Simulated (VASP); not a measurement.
# InP (F-43m) in VASP: a series of runs

The runs below take InP through single point, with PBE.

Everything below comes from runs of VASP 6.6.1. Logs are shortened: lines on timing, memory, paths and dates and some standing lists are left out, and cuts for length are marked.

## Step 1: The cell of the first run

The structure is cubic, space group F-43m (No. 216). Conventional cell: a = 5.899 Å, b = 5.899 Å, c = 5.899 Å, α = 90.00°, β = 90.00°, γ = 90.00°. In (site symmetry -43m) has 4 P at 2.55 Å within 3.4 Å. P (site symmetry -43m) has 4 In at 2.55 Å within 3.4 Å.

## Step 2: Single point, PBE (25.66 Å³/atom)

Input file INCAR:

```
  ALGO = Normal
  EDIFF = 1E-6
  ENCUT = 500
  GGA = PE
  GGA_COMPAT = F
  ISIF = 2
  ISMEAR = 0
  LASPH = T
  LCHARG = T
  LELF = T
  LREAL = F
  LVHAR = T
  LWAVE = F
  NBANDS = 16
  NELM = 120
  PREC = Accurate
  SIGMA = 0.02
```

Input file KPOINTS:

```
k-points
0
Gamma
  10 10 10
```

Input file POSCAR:

```
InP
1.0
    0.0000000000      2.9496950546      2.9496950546
    2.9496950546      0.0000000000      2.9496950546
    2.9496950546      2.9496950546      0.0000000000
In P
1 1
Direct
    0.0000000000      0.0000000000      0.0000000000
    0.2500000000      0.2500000000      0.2500000000
```

Potentials or basis: VASP PAW PBE potentials, release 64 (In_d, P).

Launch:

```console
> cat potpaw_PBE.64/In_d/POTCAR potpaw_PBE.64/P/POTCAR > POTCAR
> mpirun -np 1 vasp_std > vasp.out
```

OUTCAR:

```text
EDIFF = 1E-6
   ENCUT = 500
   GGA = PE
   ISIF = 2
   ISMEAR = 0
   LASPH = T
   LREAL = F
   NELM = 120
   PREC = Accurate

 ion  position               nearest neighbor table
   1  0.000  0.000  0.000-   2 2.55   2 2.55   2 2.55   2 2.55
   2  0.250  0.250  0.250-   1 2.55   1 2.55   1 2.55   1 2.55

  LATTYP: Found a face centered cubic cell.
 ALAT       =     5.8993901092

  Lattice vectors:

 A1 = (   0.0000000000,   2.9496950546,   2.9496950546)
 A2 = (   2.9496950546,   0.0000000000,   2.9496950546)
 A3 = (   2.9496950546,   2.9496950546,   0.0000000000)

Analysis of symmetry for initial positions (statically):
=====================================================================
 Subroutine PRICEL returns:
 Original cell was already a primitive cell.

 Routine SETGRP: Setting up the symmetry group for a
 face centered cubic supercell.

 Subroutine GETGRP returns: Found 24 space group operations
 (whereof 24 operations were pure point group operations)
 out of a pool of 48 trial point group operations.

The static configuration has the point symmetry T_d .

Analysis of symmetry for dynamics (positions and initial velocities):
=====================================================================
 Subroutine PRICEL returns:
 Original cell was already a primitive cell.

 Routine SETGRP: Setting up the symmetry group for a
 face centered cubic supercell.

 Subroutine GETGRP returns: Found 24 space group operations
 (whereof 24 operations were pure point group operations)
 out of a pool of 48 trial point group operations.

The dynamic configuration has the point symmetry T_d .

 Subroutine INISYM returns: Found 24 space group operations
 (whereof 24 operations are pure point group operations),
 and found     1 'primitive' translations

----------------------------------------------------------------------------------------

                                     Primitive cell

  volume of cell :      51.3288

  direct lattice vectors                    reciprocal lattice vectors
     0.000000000  2.949695055  2.949695055    -0.169509048  0.169509048  0.169509048
     2.949695055  0.000000000  2.949695055     0.169509048 -0.169509048  0.169509048
     2.949695055  2.949695055  0.000000000     0.169509048  0.169509048 -0.169509048

  length of vectors
     4.171498751  4.171498751  4.171498751     0.293598283  0.293598283  0.293598283

  position of ions in fractional coordinates (direct lattice)
     0.000000000  0.000000000  0.000000000
     0.250000000  0.250000000  0.250000000

  ion indices of the primitive-cell ions
   primitive index   ion index
                 1           1
                 2           2

----------------------------------------------------------------------------------------

 KPOINTS: k-points

Automatic generation of k-mesh.
 Grid dimensions read from file:
 generate k-points for:   10   10   10

 Generating k-lattice:

  Cartesian coordinates                     Fractional coordinates (reciprocal lattice)
    -0.016950905  0.016950905  0.016950905     0.100000000  0.000000000  0.000000000
     0.016950905 -0.016950905  0.016950905     0.000000000  0.100000000  0.000000000
     0.016950905  0.016950905 -0.016950905     0.000000000  0.000000000  0.100000000

  Length of vectors
     0.029359828  0.029359828  0.029359828

  Shift w.r.t. Gamma in fractional coordinates (k-lattice)
     0.000000000  0.000000000  0.000000000

 Subroutine IBZKPT returns following result:
 ===========================================

 Found     47 irreducible k-points:

 Following reciprocal coordinates:
            Coordinates               Weight
  0.000000  0.000000  0.000000      1.000000
  0.100000  0.000000  0.000000      8.000000
  0.200000  0.000000  0.000000      8.000000
  0.300000  0.000000  0.000000      8.000000
  0.400000  0.000000  0.000000      8.000000
  0.500000  0.000000  0.000000      4.000000
[... 16 lines left out ...]
  0.300000  0.300000  0.000000      6.000000
  0.400000  0.300000  0.000000     24.000000
 [... further k-points ...]
   k-points           NKPTS =     47   k-points in BZ     NKDIM =     47   number of bands    NBANDS=     16
   number of dos      NEDOS =    301   number of ions     NIONS =      2
   total plane-waves  NPLWV =  27000
   dimension x,y,z NGX =    30 NGY =   30 NGZ =   30
   dimension x,y,z NGXF=    60 NGYF=   60 NGZF=   60
   ions per type =               1   1
   NGX,Y,Z   is equivalent  to a cutoff of  11.96, 11.96, 11.96 a.u.
   NGXF,Y,Z  is equivalent  to a cutoff of  23.91, 23.91, 23.91 a.u.
 SYSTEM =  unknown system
   PREC   = accura    normal or accurate (medium, high low for compatibility)
   ISTART =      0    job   : 0-new  1-cont  2-samecut
   ICHARG =      2    charge: 1-file 2-atom 10-const
   ISPIN  =      1    spin polarized calculation?
   LNONCOLLINEAR =      F non collinear calculations
   LSORBIT =      F    spin-orbit coupling
   LASPH  =      T    aspherical Exc in radial PAW
   ENCUT  =  500.0 eV  36.75 Ry    6.06 a.u.   7.61  7.61  7.61*2*pi/ulx,y,z
   NELM   =    120;   NELMIN=  2; NELMDL= -5     # of ELM steps
   EDIFF  = 0.1E-05   stopping-criterion for ELM
   LREAL  =      F    real-space projection
   EDIFFG = 0.1E-04   stopping-criterion for IOM
   NSW    =      0    number of steps for IOM
   IBRION =     -1    ionic relax: 0-MD 1-quasi-New 2-CG
   NFREE  =      0    steps in history (QN), initial steepest desc. (CG)
   ISIF   =      2    stress and relaxation
   ISYM   =      2    0-nonsym 1-usesym 2-fastsym
   POTIM  = 0.5000    time-step for ionic-motion
   TEBEG  =    0.0;   TEEND  =   0.0 temperature during run
   PSTRESS=    0.0 pullay stress
   NELECT =      18.0000    total number of electrons
   NUPDOWN=      -1.0000    fix difference up-down
   EMIN   =  10.00;   EMAX   =-10.00  energy-range for DOS
   EFERMI =   0.00;   METHOD = LEGACY
   ISMEAR =     0;   SIGMA  =   0.02  broadening in eV -4-tet -1-fermi 0-gaus
   EFERMI_NEDOS =   21; number of points for ismear=-14 and -15
   IALGO  =     38    algorithm
   IMIX   =      4    mixing-type and parameters
     AMIX     =   0.40;   BMIX     =  1.00
     AMIX_MAG =   1.60;   BMIX_MAG =  1.00
  volume/ion in A,a.u.               =      25.66       173.19
  Fermi-wavevector in a.u.,A,eV,Ry     =   1.154459  2.181611 18.133515  1.332776
  Thomas-Fermi vector in A             =   2.291095
   LORBIT       =      0    0 simple, 1 ext, 2 COOP (PROOUT), +10 PAW based schemes
   GGA     = PE    functional components
   LHFCALC =     F    Hartree Fock is set to
   AEXX    =    0.0000 exact exchange contribution
   IVDW    =     0    specifies the selected vdW correction
   LEPSILON=     F    determine dielectric tensor
   LRPA    =     F    only Hartree local field effects (RPA)
 non-spin polarized calculation
 Gauss-broadening in eV      SIGMA  =   0.02
  energy-cutoff  :      500.00
  volume of cell :       51.33
 maximum number of plane-waves:      1326
   NGX = 15   NGY = 15   NGZ = 15

 number of electron      17.9999998 magnetization

 Free energy of the ion-electron system (eV)
  ---------------------------------------------------
  ext. energy  EPLUGINS =         0.00000000
  ---------------------------------------------------
  free energy    TOTEN  =        -8.39877986 eV

  energy without entropy =       -8.39877986  energy(sigma->0) =       -8.39877986

 E-fermi :   5.0809     XC(G=0):  -9.1970

 val. band max:        4.9755326546   @ k =   0.0000   0.0000   0.0000
 cond. band min:       5.5810711282   @ k =   0.0000   0.0000   0.0000
 fundamental gap:      0.6055384736
 Fermi energy:         5.0809194840

 k-point     1 :       0.0000    0.0000    0.0000
  band No.  band energies     occupation
      1      -9.1711      2.00000
      2      -9.1711      2.00000
      3      -9.1711      2.00000
      4      -9.0286      2.00000
      5      -9.0286      2.00000
      6      -6.4091      2.00000
[... 8 lines left out ...]
     15      14.3945      0.00000
     16      14.3945      0.00000

 k-point     2 :       0.1000    0.0000    0.0000
  band No.  band energies     occupation
      1      -9.1825      2.00000
      2      -9.1665      2.00000
      3      -9.1665      2.00000
      4      -9.0286      2.00000
      5      -9.0286      2.00000
      6      -6.2979      2.00000
[... 8 lines left out ...]
     15      13.9170      0.00000
     16      14.0269      0.00000

 k-point     3 :       0.2000    0.0000    0.0000
  band No.  band energies     occupation
      1      -9.2114      2.00000
      2      -9.1554      2.00000
      3      -9.1554      2.00000
      4      -9.0276      2.00000
      5      -9.0276      2.00000
      6      -5.9782      2.00000
[... 8 lines left out ...]
     15      13.5053      0.00000
     16      14.3075      0.00000

 k-point     4 :       0.3000    0.0000    0.0000
  band No.  band energies     occupation
      1      -9.2452      2.00000
      2      -9.1439      2.00000
      3      -9.1439      2.00000
      4      -9.0239      2.00000
      5      -9.0239      2.00000
      6      -5.5007      2.00000
[... 8 lines left out ...]
     15      13.7876      0.00000
     16      13.8866      0.00000

 k-point     5 :       0.4000    0.0000    0.0000
  band No.  band energies     occupation
      1      -9.2715      2.00000
      2      -9.1368      2.00000
      3      -9.1368      2.00000
      4      -9.0185      2.00000
      5      -9.0185      2.00000
      6      -4.9950      2.00000
[... 8 lines left out ...]
     15      14.7359      0.00000
     16      14.7359      0.00000

 k-point     6 :       0.5000    0.0000    0.0000
  band No.  band energies     occupation
      1      -9.2813      2.00000
      2      -9.1347      2.00000
      3      -9.1347      2.00000
      4      -9.0159      2.00000
      5      -9.0159      2.00000
      6      -4.7490      2.00000
[... 8 lines left out ...]
     15      15.5724      0.00000
     16      15.5724      0.00000
[... 267 lines left out ...]
 k-point    21 :      -0.3000    0.2000    0.0000
  band No.  band energies     occupation
      1      -9.2770      2.00000
      2      -9.1289      2.00000
      3      -9.1226      2.00000
      4      -9.0281      2.00000
      5      -9.0229      2.00000
      6      -4.8583      2.00000
[... 8 lines left out ...]
     15      15.1847      0.00000
     16      16.3660      0.00000

 k-point    22 :      -0.2000    0.2000    0.0000
  band No.  band energies     occupation
      1      -9.2552      2.00000
      2      -9.1363      2.00000
      3      -9.1347      2.00000
      4      -9.0329      2.00000
      5      -9.0207      2.00000
      6      -5.3388      2.00000
[... 8 lines left out ...]
     15      15.1717      0.00000
     16      16.2212      0.00000

 k-point    23 :       0.3000    0.3000    0.0000
  band No.  band energies     occupation
      1      -9.2918      2.00000
      2      -9.1082      2.00000
      3      -9.1082      2.00000
      4      -9.0577      2.00000
      5      -9.0071      2.00000
      6      -5.1966      2.00000
[... 8 lines left out ...]
     15      15.1406      0.00000
     16      17.7783      0.00000

 k-point    24 :       0.4000    0.3000    0.0000
  band No.  band energies     occupation
      1      -9.3102      2.00000
      2      -9.0996      2.00000
      3      -9.0965      2.00000
      4      -9.0609      2.00000
      5      -9.0037      2.00000
      6      -4.7931      2.00000
[... 8 lines left out ...]
     15      15.5547      0.00000
     16      17.6098      0.00000

 [... further k-points ...]
[... 5 lines left out ...]
  --------------------------------------------------------------------------------------
  -------------------------------------------------------------------------------------
  Total        0.6041521      0.6041521      0.6041521      0.0000000     -0.0000000      0.0000000
  in kB       18.8579948     18.8579948     18.8579948      0.0000000     -0.0000000      0.0000000
  external PRESSURE =      18.8579948 kB  Pullay stress =       0.0000000 kB

 VOLUME and BASIS-vectors are now :
 -----------------------------------------------------------------------------
  energy-cutoff  :      500.00
  volume of cell :       51.33
      direct lattice vectors                 reciprocal lattice vectors
     0.000000000  2.949695055  2.949695055    -0.169509048  0.169509048  0.169509048
     2.949695055  0.000000000  2.949695055     0.169509048 -0.169509048  0.169509048
     2.949695055  2.949695055  0.000000000     0.169509048  0.169509048 -0.169509048

 POSITION                                       TOTAL-FORCE (eV/Angst)
 -----------------------------------------------------------------------------------
      0.00000      0.00000      0.00000        -0.000000     -0.000000     -0.000000
      1.47485      1.47485      1.47485         0.000000      0.000000      0.000000
 -----------------------------------------------------------------------------------
    total drift:                                0.000000      0.000000     -0.000000

  FREE ENERGIE OF THE ION-ELECTRON SYSTEM (eV)
  ---------------------------------------------------
  free  energy   TOTEN  =        -8.3987798617 eV

  energy  without entropy=       -8.3987798617  energy(sigma->0) =       -8.39877986
```

Run time: 39 s. Hardware: 1 thread of Intel Xeon 8481C, shared host; peak memory 0.19 GiB.

Results:

| Item | Value |
| --- | --- |
| Free energy | -8.3988 eV |
| Pressure | 1.9 GPa |
| Band gap on the k mesh | 0.61 eV |

Caveat: semilocal functionals underestimate gaps, and a narrow one can read as zero; spin-orbit coupling is left out, which moves the levels of the heavy elements.

## Step 3: Single point, PBE (28.84 Å³/atom)

This run uses another cell than the first one, of 28.84 Å³/atom.

Input file INCAR:

```
PREC = Accurate ; ENCUT = 500
EDIFF = 1E-6 ; ISMEAR = 0
SIGMA = 0.02 ; LREAL = False
LASPH = True ; NELM = 120
ALGO = Normal ; ISIF = 2
LWAVE = False ; LCHARG = True
GGA = PE ; LELF = True
LVHAR = True ; NBANDS = 16
GGA_COMPAT = False
```

Input file KPOINTS:

```
regular mesh
0
Gamma
  10 10 10
```

Input file POSCAR:

```
InP
1.0
    0.0000000000      3.0666346699      3.0666346699
    3.0666346699      0.0000000000      3.0666346699
    3.0666346699      3.0666346699      0.0000000000
In P
1 1
Direct
    0.0000000000      0.0000000000      0.0000000000
    0.2500000000      0.2500000000      0.2500000000
```

Potentials or basis: VASP PAW PBE potentials, release 64 (In_d, P).

Launch:

```console
> cat potpaw_PBE.64/In_d/POTCAR potpaw_PBE.64/P/POTCAR > POTCAR
> mpirun -np 1 vasp_std > vasp.out
```

OUTCAR:

```text
PREC = Accurate
   ENCUT = 500
   EDIFF = 1E-6
   ISMEAR = 0
   LREAL = False
   LASPH = True
   NELM = 120
   ISIF = 2
   GGA = PE

 ion  position               nearest neighbor table
   1  0.000  0.000  0.000-   2 2.66   2 2.66   2 2.66   2 2.66
   2  0.250  0.250  0.250-   1 2.66   1 2.66   1 2.66   1 2.66

  LATTYP: Found a face centered cubic cell.
 ALAT       =     6.1332693398

  Lattice vectors:

 A1 = (   0.0000000000,   3.0666346699,   3.0666346699)
 A2 = (   3.0666346699,   0.0000000000,   3.0666346699)
 A3 = (   3.0666346699,   3.0666346699,   0.0000000000)

Analysis of symmetry for initial positions (statically):
=====================================================================
 Subroutine PRICEL returns:
 Original cell was already a primitive cell.

 Routine SETGRP: Setting up the symmetry group for a
 face centered cubic supercell.

 Subroutine GETGRP returns: Found 24 space group operations
 (whereof 24 operations were pure point group operations)
 out of a pool of 48 trial point group operations.

The static configuration has the point symmetry T_d .

Analysis of symmetry for dynamics (positions and initial velocities):
[... 153 lines left out ...]
  ext. energy  EPLUGINS =         0.00000000
  ---------------------------------------------------
  free energy    TOTEN  =        -8.34063933 eV

  energy without entropy =       -8.34060795  energy(sigma->0) =       -8.34062364

 E-fermi :   3.8157     XC(G=0):  -8.6932

 val. band max:        3.8094782849   @ k =   0.0000   0.0000   0.0000
 cond. band min:       4.7789687892   @ k =   0.1000   0.0000   0.0000
 fundamental gap:      0.9694905043
 Fermi energy:         3.8156747655

 k-point     1 :       0.0000    0.0000    0.0000
  band No.  band energies     occupation
      1     -10.1713      2.00000
      2     -10.1713      2.00000
      3     -10.1713      2.00000
      4     -10.0763      2.00000
      5     -10.0763      2.00000
      6      -6.8628      2.00000
[... 433 lines left out ...]
      3     -10.1224      2.00000
      4     -10.0957      2.00000
      5     -10.0600      2.00000
      6      -5.5499      2.00000
[... 8 lines left out ...]
     15      14.1876      0.00000
     16      15.6787      0.00000

 [... further k-points ...]
[... 5 lines left out ...]
  --------------------------------------------------------------------------------------
  -------------------------------------------------------------------------------------
  Total       -1.5041601     -1.5041601     -1.5041601      0.0000000     -0.0000000      0.0000000
  in kB      -41.7819317    -41.7819317    -41.7819317      0.0000000     -0.0000000      0.0000000
  external PRESSURE =     -41.7819317 kB  Pullay stress =       0.0000000 kB

 VOLUME and BASIS-vectors are now :
 -----------------------------------------------------------------------------
  energy-cutoff  :      500.00
  volume of cell :       57.68
      direct lattice vectors                 reciprocal lattice vectors
     0.000000000  3.066634670  3.066634670    -0.163045179  0.163045179  0.163045179
     3.066634670  0.000000000  3.066634670     0.163045179 -0.163045179  0.163045179
     3.066634670  3.066634670  0.000000000     0.163045179  0.163045179 -0.163045179

 POSITION                                       TOTAL-FORCE (eV/Angst)
 -----------------------------------------------------------------------------------
      0.00000      0.00000      0.00000        -0.000000      0.000000      0.000000
      1.53332      1.53332      1.53332         0.000000     -0.000000     -0.000000
 -----------------------------------------------------------------------------------
    total drift:                               -0.000000     -0.000000      0.000000

  FREE ENERGIE OF THE ION-ELECTRON SYSTEM (eV)
  ---------------------------------------------------
  free  energy   TOTEN  =        -8.3406393307 eV

  energy  without entropy=       -8.3406079506  energy(sigma->0) =       -8.34062364
```

OSZICAR:

```text
N       E                     dE             d eps       ncg     rms          rms(c)
DAV:   1     0.110188393388E+03    0.11019E+03   -0.80948E+03  1504   0.117E+03
DAV:   2    -0.106609261768E+01   -0.11125E+03   -0.10660E+03  1648   0.286E+02
DAV:   3    -0.849712286697E+01   -0.74310E+01   -0.73970E+01  1984   0.739E+01
DAV:   4    -0.870036411757E+01   -0.20324E+00   -0.20317E+00  1936   0.136E+01
DAV:   5    -0.871164125999E+01   -0.11277E-01   -0.11277E-01  2280   0.267E+00    0.460E+00
DAV:   6    -0.835479547905E+01    0.35685E+00   -0.61950E-01  2408   0.111E+01    0.275E+00
DAV:   7    -0.833868858403E+01    0.16107E-01   -0.12448E-01  2048   0.237E+00    0.112E+00
DAV:   8    -0.833972426801E+01   -0.10357E-02   -0.11087E-02  1816   0.118E+00    0.195E-01
DAV:   9    -0.834042536988E+01   -0.70110E-03   -0.13539E-03  1904   0.417E-01    0.135E-01
DAV:  10    -0.834055267274E+01   -0.12730E-03   -0.16375E-04  2112   0.107E-01    0.754E-02
DAV:  11    -0.834063971829E+01   -0.87046E-04   -0.13464E-04  1800   0.809E-02    0.321E-02
DAV:  12    -0.834063933069E+01    0.38761E-06   -0.66052E-06  1856   0.243E-02
   1 F= -.83406393E+01 E0= -.83406236E+01  d E =-.313801E-04
```

Wall time 41 s (1 thread of Intel Xeon 8481C, shared host); peak memory 0.19 GiB.

What came out:

| Quantity | Value |
| --- | --- |
| Free energy | -8.3406 eV |
| Pressure | -4.2 GPa |
| Band gap on the k mesh | zero (filled and empty bands touch) |

Caveat: the cell stands under tension; semilocal functionals underestimate gaps, and a narrow one can read as zero; spin-orbit coupling is left out, which moves the levels of the heavy elements.

The gap in the log of VASP goes by the Fermi energy; the results here count the filled bands.